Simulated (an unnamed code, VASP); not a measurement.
One calculation of C3O, two programs

```
C O
1.0
     0.00000    3.09955    3.09955
     3.09955    0.00000    3.09955
     3.09955    3.09955    0.00000
C O
3 1
Direct
  0.75000 0.75000 0.75000
  0.50000 0.50000 0.50000
  0.25000 0.25000 0.25000
  0.00000 0.00000 0.00000
```

Change from the starting cell: species swapped into the DyMg3 type (Fm-3m, No. 225).

Alike in both runs: task single point; functional PBE; dispersion D3(BJ); k mesh 6 × 6 × 6; occupations gaussian, width 0.1 eV; no spin polarisation.

|  | VASP | unnamed code |
| --- | --- | --- |
| version | VASP 6.6.1 | unnamed code |
| potentials or method | VASP PAW PBE potentials, release 64 (C, O) | scalar-relativistic, plane waves, PAW |
| plane-wave cutoff (eV) | 520 | 420 |
| valence electrons in the cell | 18 | 18 |

```tsv
	VASP	unnamed code	unnamed code less VASP
gap on the k mesh at the Fermi level (eV)	none	none	-
pressure (GPa)	-27.4	-27.4	+0.05
```

A gap of «none» marks a metal or a gap that the smearing closes.

How long it took:

- unnamed code: 0.96 s of wall time on 1 thread of an Arm Neoverse V2, started by `dft run input.yaml --threads 1 --pin off --max-ram 2560MiB --backend cpu --events-out ev --progress --plain --runs-dir out`.

Each time is that of a single run on a shared host, so it is rough. A run may also have computed things that aren't shown. The unnamed code was a development build.
